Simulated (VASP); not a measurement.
Wanted: the native input for a VASP 6.6.1 run.

```
Task                   : relaxation of cell and atoms
Functional             : PBE
Potentials or basis    : VASP PAW PBE potentials, release 64 (Zr_sv, Ge_d)
Cutoff                 : 620 eV
k mesh                 : 8 × 8 × 8
Occupations            : gaussian, width 0.1 eV
Spin                   : no spin polarisation
Dipole correction      : no
Second try             : not_converged
Further INCAR settings : ALGO = All; EDIFF = 1e-07; IBRION = 2; EDIFFG = -0.01; NSW = 100; ISIF = 3
```

The structure of Zr7Ge lies in POSCAR:

```
Zr7Ge
1.0
   -3.5185650344      3.5185650344      3.5185650344
    3.5185650344     -3.5185650344      3.5185650344
    3.5185650344      3.5185650344     -3.5185650344
Zr Ge
7 1
Direct
    0.0000000000      0.5000000000      0.5000000000
    0.5000000000      0.0000000000      0.5000000000
    0.5000000000      0.5000000000      0.0000000000
    0.5000000000      0.5000000000      0.5000000000
    0.0000000000      0.0000000000      0.5000000000
    0.0000000000      0.5000000000      0.0000000000
    0.5000000000      0.0000000000      0.0000000000
    0.0000000000      0.0000000000      0.0000000000
```

The cell was generated, and may not be a known phase.

These files were run (other wordings do the same):

INCAR

```
SYSTEM = Zr7Ge
PREC     = Accurate       ! precision mode
ENCUT    = 620            ! plane-wave cutoff, eV
EDIFF    = 1E-7           ! SCF threshold, eV
ISMEAR   = 0              ! smearing method
SIGMA    = 0.1            ! smearing width, eV
LREAL    = .FALSE.        ! projectors in reciprocal space
LASPH    = .TRUE.         ! aspherical terms in the spheres
NELM     = 300            ! most SCF steps
ALGO     = All            ! electronic algorithm
ISIF     = 3              ! what is computed and relaxed
LWAVE    = .FALSE.        ! write WAVECAR
LCHARG   = .FALSE.        ! write CHGCAR
GGA      = PE             ! functional
IBRION   = 2              ! ionic algorithm
NSW      = 100            ! ionic steps
EDIFFG   = -0.01          ! ionic threshold
GGA_COMPAT= .FALSE.      
NELMIN   = 4            
ISEARCH  = 1            
KPAR     = 4
```

KPOINTS

```
Automatic mesh
0
G
  8 8 8
  0 0 0
```

Potentials or basis: VASP PAW PBE potentials, release 64 (Zr_sv, Ge_d).

Command:

```console
$ cat potpaw_PBE.64/Zr_sv/POTCAR potpaw_PBE.64/Ge_d/POTCAR > POTCAR
$ mpirun -np 4 vasp_std > vasp.out
```

Results of the run:

```json
{
  "Relaxed volume": "21.82 Å³/atom",
  "Relaxed cell": "a = 6.098 Å, b = 6.098 Å, c = 6.098 Å, α = 109.47°, β = 109.47°, γ = 109.47°",
  "Space group after relaxing (to 0.1 Å)": "Im-3m (No. 229)",
  "Energy gained by relaxing": "0.0 meV/atom",
  "Ionic steps": "3",
  "Pressure after relaxing": "0.0 GPa",
  "Band gap on the k mesh": "zero (bands 49 and 50 overlap by 0.60 eV)"
}
```

It took 10 min on 4 MPI ranks on Intel(R) Xeon(R) Platinum 8259CL CPU @ 2.50GHz (Skylake/Cascade Lake), with other jobs on the host, peak memory 0.85 GiB a rank.
